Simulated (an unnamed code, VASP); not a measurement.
**HfCl3 in VASP and in the unnamed code**

```
Hf Cl
1.0
    15.00000    0.00000    0.00000
     0.00000   15.50000    0.00000
     0.00000    0.00000   16.00000
Hf Cl
1 3
Direct
  0.50000 0.50000 0.49984
  0.65376 0.49946 0.49914
  0.42363 0.62911 0.50187
  0.42261 0.37143 0.49915
```

Alike in both runs: functional r2SCAN; k mesh 1 × 1 × 1; occupations gaussian, width 0.005 eV; collinear spin.

The unnamed code relaxed the structure, and its values are those at the end. VASP's run is a single point on that final structure, the one shown.

|  | VASP | unnamed code |
| --- | --- | --- |
| version | VASP 6.6.1 | unnamed code |
| potentials or method | VASP PAW PBE potentials, release 64 (Hf_pv, Cl) | scalar-relativistic, plane waves, PAW |
| plane-wave cutoff (eV) | 440 | 500 |
| valence electrons in the cell | 31 | 47 |

```tsv
	VASP	unnamed code	unnamed code less VASP
gap on the k mesh at the Fermi level (eV)	2.51	2.53	+0.021
rms of the force components (eV/Å)	0.061	0.001	-0.0604
net moment per atom (μB)	0.25	0.25	0.000
size of the moment on the site where the two differ most (μB)	0.59	0.31	-0.278
```

VASP's potentials were made for PBE, not for r2SCAN. Site moments also hang on the region over which each program counts them. The functional is the same, so the differences come from potentials, cutoffs and numerics. VASP's potentials hold 31 valence electrons a cell and the unnamed code's 47, so a difference there can come from the potentials and not from the codes.

Spin-orbit coupling is off throughout.
